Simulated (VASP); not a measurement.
# V (Im-3m) in VASP: a series of runs

Runs on V. Level: PBEsol. Tasks: single point, relaxation of cell and atoms.

All numbers are computed with VASP 6.6.1; they aren't measurements. Logs are shortened: lines on timing, memory, paths and dates and some standing lists are left out, and cuts for length are marked.

**1. The cell of the first run**

It takes space group Im-3m (No. 229, cubic). Conventional cell: a = 2.959 Å, b = 2.959 Å, c = 2.959 Å, α = 90.00°, β = 90.00°, γ = 90.00°. Within 3.4 Å of V (site symmetry m-3m) lie 14 V at 2.56 to 2.96 Å.

**2. Single point, PBEsol**

The input, INCAR:

```
PREC = Accurate ; ENCUT = 500
EDIFF = 1E-6 ; ISMEAR = 0
SIGMA = 0.1 ; LREAL = F
LASPH = T ; NELM = 120
ALGO = Normal ; ISIF = 2
LWAVE = F ; LCHARG = F
GGA = PS ; NBANDS = 12
GGA_COMPAT = F
```

The input, KPOINTS:

```
Automatic mesh
0
Gamma
  20 20 20
```

The input, POSCAR:

```
V
1.0
   -1.4795875761      1.4795875761      1.4795875761
    1.4795875761     -1.4795875761      1.4795875761
    1.4795875761      1.4795875761     -1.4795875761
V
1
Direct
    0.0000000000      0.0000000000      0.0000000000
```

Potentials or basis: VASP PAW PBE potentials, release 64 (V_sv).

Launch:

```console
$ cat potpaw_PBE.64/V_sv/POTCAR > POTCAR
$ mpirun -np 1 vasp_std > vasp.out
```

OUTCAR:

```text
PREC = Accurate
   ENCUT = 500
   EDIFF = 1E-6
   ISMEAR = 0
   LREAL = F
   LASPH = T
   NELM = 120
   ISIF = 2
   GGA = PS

 ion  position               nearest neighbor table
   1  0.000  0.000  0.000-

  LATTYP: Found a body centered cubic cell.
 ALAT       =     2.9591751522

  Lattice vectors:

 A1 = (  -1.4795875761,   1.4795875761,   1.4795875761)
 A2 = (   1.4795875761,  -1.4795875761,   1.4795875761)
 A3 = (   1.4795875761,   1.4795875761,  -1.4795875761)

Analysis of symmetry for initial positions (statically):
=====================================================================
 Subroutine PRICEL returns:
 Original cell was already a primitive cell.

 Routine SETGRP: Setting up the symmetry group for a
 body centered cubic supercell.

 Subroutine GETGRP returns: Found 48 space group operations
 (whereof 48 operations were pure point group operations)
 out of a pool of 48 trial point group operations.

The static configuration has the point symmetry O_h .

Analysis of symmetry for dynamics (positions and initial velocities):
=====================================================================
 Subroutine PRICEL returns:
 Original cell was already a primitive cell.

 Routine SETGRP: Setting up the symmetry group for a
 body centered cubic supercell.

 Subroutine GETGRP returns: Found 48 space group operations
 (whereof 48 operations were pure point group operations)
 out of a pool of 48 trial point group operations.

The dynamic configuration has the point symmetry O_h .

 Subroutine INISYM returns: Found 48 space group operations
 (whereof 48 operations are pure point group operations),
 and found     1 'primitive' translations

----------------------------------------------------------------------------------------

                                     Primitive cell

  volume of cell :      12.9563

  direct lattice vectors                    reciprocal lattice vectors
    -1.479587576  1.479587576  1.479587576     0.000000000  0.337932008  0.337932008
     1.479587576 -1.479587576  1.479587576     0.337932008  0.000000000  0.337932008
     1.479587576  1.479587576 -1.479587576     0.337932008  0.337932008  0.000000000

  length of vectors
     2.562720856  2.562720856  2.562720856     0.477908028  0.477908028  0.477908028

  position of ions in fractional coordinates (direct lattice)
     0.000000000  0.000000000  0.000000000

  ion indices of the primitive-cell ions
   primitive index   ion index
                 1           1

----------------------------------------------------------------------------------------

 KPOINTS: Automatic mesh

Automatic generation of k-mesh.
 Grid dimensions read from file:
 generate k-points for:   20   20   20

 Generating k-lattice:

  Cartesian coordinates                     Fractional coordinates (reciprocal lattice)
     0.000000000  0.016896600  0.016896600     0.050000000  0.000000000  0.000000000
     0.016896600  0.000000000  0.016896600     0.000000000  0.050000000  0.000000000
     0.016896600  0.016896600  0.000000000     0.000000000  0.000000000  0.050000000

  Length of vectors
     0.023895401  0.023895401  0.023895401

  Shift w.r.t. Gamma in fractional coordinates (k-lattice)
     0.000000000  0.000000000  0.000000000

 Subroutine IBZKPT returns following result:
 ===========================================

 Found    256 irreducible k-points:

 Following reciprocal coordinates:
            Coordinates               Weight
  0.000000  0.000000  0.000000      1.000000
  0.050000  0.000000  0.000000     12.000000
  0.100000  0.000000  0.000000     12.000000
  0.150000  0.000000  0.000000     12.000000
  0.200000  0.000000  0.000000     12.000000
  0.250000  0.000000  0.000000     12.000000
[... 16 lines left out ...]
  0.200000  0.100000  0.000000     48.000000
  0.250000  0.100000 -0.000000     48.000000
 [... further k-points ...]
   k-points           NKPTS =    256   k-points in BZ     NKDIM =    256   number of bands    NBANDS=     12
   number of dos      NEDOS =    301   number of ions     NIONS =      1
   total plane-waves  NPLWV =   8000
   dimension x,y,z NGX =    20 NGY =   20 NGZ =   20
   dimension x,y,z NGXF=    40 NGYF=   40 NGZF=   40
   ions per type =               1
   NGX,Y,Z   is equivalent  to a cutoff of  12.97, 12.97, 12.97 a.u.
   NGXF,Y,Z  is equivalent  to a cutoff of  25.95, 25.95, 25.95 a.u.
 SYSTEM =  unknown system
   PREC   = accura    normal or accurate (medium, high low for compatibility)
   ISTART =      0    job   : 0-new  1-cont  2-samecut
   ICHARG =      2    charge: 1-file 2-atom 10-const
   ISPIN  =      1    spin polarized calculation?
   LNONCOLLINEAR =      F non collinear calculations
   LSORBIT =      F    spin-orbit coupling
   LASPH  =      T    aspherical Exc in radial PAW
   ENCUT  =  500.0 eV  36.75 Ry    6.06 a.u.   4.67  4.67  4.67*2*pi/ulx,y,z
   NELM   =    120;   NELMIN=  2; NELMDL= -5     # of ELM steps
   EDIFF  = 0.1E-05   stopping-criterion for ELM
   LREAL  =      F    real-space projection
   EDIFFG = 0.1E-04   stopping-criterion for IOM
   NSW    =      0    number of steps for IOM
   IBRION =     -1    ionic relax: 0-MD 1-quasi-New 2-CG
   NFREE  =      0    steps in history (QN), initial steepest desc. (CG)
   ISIF   =      2    stress and relaxation
   ISYM   =      2    0-nonsym 1-usesym 2-fastsym
   POTIM  = 0.5000    time-step for ionic-motion
   TEBEG  =    0.0;   TEEND  =   0.0 temperature during run
   PSTRESS=    0.0 pullay stress
   NELECT =      13.0000    total number of electrons
   NUPDOWN=      -1.0000    fix difference up-down
   EMIN   =  10.00;   EMAX   =-10.00  energy-range for DOS
   EFERMI =   0.00;   METHOD = LEGACY
   ISMEAR =     0;   SIGMA  =   0.10  broadening in eV -4-tet -1-fermi 0-gaus
   EFERMI_NEDOS =   21; number of points for ismear=-14 and -15
   IALGO  =     38    algorithm
   IMIX   =      4    mixing-type and parameters
     AMIX     =   0.40;   BMIX     =  1.00
     AMIX_MAG =   1.60;   BMIX_MAG =  1.00
  volume/ion in A,a.u.               =      12.96        87.43
  Fermi-wavevector in a.u.,A,eV,Ry     =   1.638936  3.097140 36.546753  2.686111
  Thomas-Fermi vector in A             =   2.729825
   LORBIT       =      0    0 simple, 1 ext, 2 COOP (PROOUT), +10 PAW based schemes
   GGA     = PS    functional components
   LHFCALC =     F    Hartree Fock is set to
   AEXX    =    0.0000 exact exchange contribution
   IVDW    =     0    specifies the selected vdW correction
   LEPSILON=     F    determine dielectric tensor
   LRPA    =     F    only Hartree local field effects (RPA)
 non-spin polarized calculation
 Gauss-broadening in eV      SIGMA  =   0.10
  energy-cutoff  :      500.00
  volume of cell :       12.96
 maximum number of plane-waves:       370
   NGX =  9   NGY =  9   NGZ =  9

 number of electron      13.0000002 magnetization

 Free energy of the ion-electron system (eV)
  ---------------------------------------------------
  ext. energy  EPLUGINS =         0.00000000
  ---------------------------------------------------
  free energy    TOTEN  =        -9.63911210 eV

  energy without entropy =       -9.63067783  energy(sigma->0) =       -9.63489496

 E-fermi :  10.0470     XC(G=0): -13.2734

 val. band max:       10.0443804214   @ k =   0.3000   0.0000   0.0000
 cond. band min:      10.0588404942   @ k =  -0.3500   0.4500   0.1500
 fundamental gap:      0.0144600728
 Fermi energy:        10.0469778336

 k-point     1 :       0.0000    0.0000    0.0000
  band No.  band energies     occupation
      1     -53.3826      2.00000
      2     -26.7159      2.00000
      3     -26.7159      2.00000
      4     -26.7159      2.00000
      5       3.3730      2.00000
      6      10.4692      0.00000
      7      10.4692      0.00000
      8      10.4692      0.00000
      9      12.5742      0.00000
     10      12.5742      0.00000
     11      30.8439      0.00000
     12      30.8439      0.00000

 k-point     2 :       0.0500    0.0000    0.0000
  band No.  band energies     occupation
      1     -53.3769      2.00000
      2     -26.7424      2.00000
      3     -26.7239      2.00000
      4     -26.7161      2.00000
      5       3.4784      2.00000
      6      10.4230      0.00000
      7      10.4600      0.00000
      8      10.5457      0.00000
      9      12.5194      0.00000
     10      12.5770      0.00000
     11      30.6851      0.00000
     12      30.8379      0.00000

 k-point     3 :       0.1000    0.0000    0.0000
  band No.  band energies     occupation
      1     -53.3605      2.00000
      2     -26.8188      2.00000
      3     -26.7470      2.00000
      4     -26.7167      2.00000
      5       3.7871      2.00000
      6      10.2911      0.00055
      7      10.4201      0.00000
      8      10.7713      0.00000
      9      12.3861      0.00000
     10      12.5870      0.00000
     11      30.1947      0.00000
     12      30.7546      0.00000
[... 286 lines left out ...]
 k-point    23 :       0.2000    0.1000    0.0000
  band No.  band energies     occupation
      1     -53.2550      2.00000
      2     -27.2723      2.00000
      3     -26.8810      2.00000
      4     -26.7531      2.00000
      5       5.8315      2.00000
      6       9.5837      2.00000
      7       9.7933      1.99967
      8      12.0773      0.00000
      9      12.5016      0.00000
     10      12.8384      0.00000
     11      26.7374      0.00000
     12      28.3402      0.00000

 k-point    24 :       0.2500    0.1000   -0.0000
  band No.  band energies     occupation
      1     -53.2203      2.00000
      2     -27.4106      2.00000
      3     -26.9378      2.00000
      4     -26.7560      2.00000
      5       6.4348      2.00000
      6       9.3437      2.00000
      7       9.7647      1.99993
      8      12.1829      0.00000
      9      12.8862      0.00000
     10      13.1825      0.00000
     11      25.1698      0.00000
     12      27.5564      0.00000

 [... further k-points ...]
[... 5 lines left out ...]
  --------------------------------------------------------------------------------------
  -------------------------------------------------------------------------------------
  Total        0.0023076      0.0023076      0.0023076     -0.0000000     -0.0000000      0.0000000
  in kB        0.2853584      0.2853584      0.2853584     -0.0000000     -0.0000000      0.0000000
  external PRESSURE =       0.2853584 kB  Pullay stress =       0.0000000 kB

 VOLUME and BASIS-vectors are now :
 -----------------------------------------------------------------------------
  energy-cutoff  :      500.00
  volume of cell :       12.96
      direct lattice vectors                 reciprocal lattice vectors
    -1.479587576  1.479587576  1.479587576     0.000000000  0.337932008  0.337932008
     1.479587576 -1.479587576  1.479587576     0.337932008  0.000000000  0.337932008
     1.479587576  1.479587576 -1.479587576     0.337932008  0.337932008  0.000000000

 POSITION                                       TOTAL-FORCE (eV/Angst)
 -----------------------------------------------------------------------------------
      0.00000      0.00000      0.00000         0.000000      0.000000      0.000000
 -----------------------------------------------------------------------------------
    total drift:                                0.000000     -0.000000      0.000000

  FREE ENERGIE OF THE ION-ELECTRON SYSTEM (eV)
  ---------------------------------------------------
  free  energy   TOTEN  =        -9.6391121004 eV

  energy  without entropy=       -9.6306778286  energy(sigma->0) =       -9.63489496
```

Run time: 28 s. Hardware: 1 thread of AMD EPYC 7R43 (Zen 3), shared host; peak memory 0.12 GiB.

Results:

```
Free energy            : -9.6391 eV
Pressure               : 0.0 GPa
Band gap on the k mesh : zero (an odd number of electrons rules out a gap without spin polarisation)
```

Caveat: the PAW data sets were made with another functional, which shifts forces and pressure a little.

**3. Relaxation of cell and atoms, PBEsol**

This run uses another cell than the first one, of 12.84 Å³/atom.

The input, INCAR:

```
PREC = Accurate ; ENCUT = 500
EDIFF = 1E-7 ; ISMEAR = 0
SIGMA = 0.1 ; LREAL = False
LASPH = True ; NELM = 120
ALGO = Normal ; ISIF = 3
LWAVE = False ; LCHARG = False
GGA = PS ; IBRION = 2
NSW = 100 ; EDIFFG = -0.002
GGA_COMPAT = False ; NELMIN = 4
```

KPOINTS is that of step 2.

The input, POSCAR:

```
V
1.0
   -1.4750000000      1.4750000000      1.4750000000
    1.4750000000     -1.4750000000      1.4750000000
    1.4750000000      1.4750000000     -1.4750000000
V
1
Direct
    0.0000000000      0.0000000000      0.0000000000
```

Potentials or basis: VASP PAW PBE potentials, release 64 (V_sv).

Launch:

```console
$ cat potpaw_PBE.64/V_sv/POTCAR > POTCAR
$ mpirun -np 1 vasp_std > vasp.out
```

Run time: 58 s. Hardware: 1 thread of AMD EPYC 7R43 (Zen 3), shared host; peak memory 0.12 GiB.

The run converged. Its results:

- Free energy: -9.6390 eV
- Relaxed volume: 12.96 Å³/atom
- Relaxed cell: a = 2.563 Å, b = 2.563 Å, c = 2.563 Å, α = 109.47°, β = 109.47°, γ = 109.47°
- Space group after relaxing (to 0.1 Å): Im-3m (No. 229)
- Energy gained by relaxing: 0.7 meV/atom
- Ionic steps: 3
- Pressure after relaxing: 0.0 GPa
- Band gap on the k mesh: zero (an odd number of electrons rules out a gap without spin polarisation)

Step by step:
| step | energy change (eV) | largest force (eV/Å) | pressure (GPa) | volume (Å³) |
| --- | --- | --- | --- | --- |
| 1 | 0.0000 | 0.0000 | 1.95 | 12.84 |
| 2 | 0.0006 | 0.0000 | -2.56 | 13.13 |
| 3 | -0.0007 | 0.0000 | 0.00 | 12.96 |

Final structure:
```xyz
1
Lattice="-1.4797 1.4797 1.4797 1.4797 -1.4797 1.4797 1.4797 1.4797 -1.4797" Properties=species:S:1:pos:R:3 pbc="T T T"
V     0.0000    0.0000    0.0000
```

Levels at points of the mesh, in eV from the Fermi level:
| k point | band 4 | band 5 | band 6 | band 7 | band 8 | band 9 | band 10 |
| --- | --- | --- | --- | --- | --- | --- | --- |
| (0.00, 0.00, 0.00) | -36.76 | -6.67 | 0.42 | 0.42 | 0.42 | 2.53 | 2.53 |
| (0.50, 0.00, 0.00) | -36.77 | -3.32 | -1.21 | 1.80 | 2.54 | 2.91 | 4.36 |
| (0.50, 0.50, 0.50) | -37.46 | -3.19 | -3.19 | 3.94 | 3.94 | 3.94 | 10.55 |

Caveat: the PAW data sets were made with another functional, which shifts forces and pressure a little.
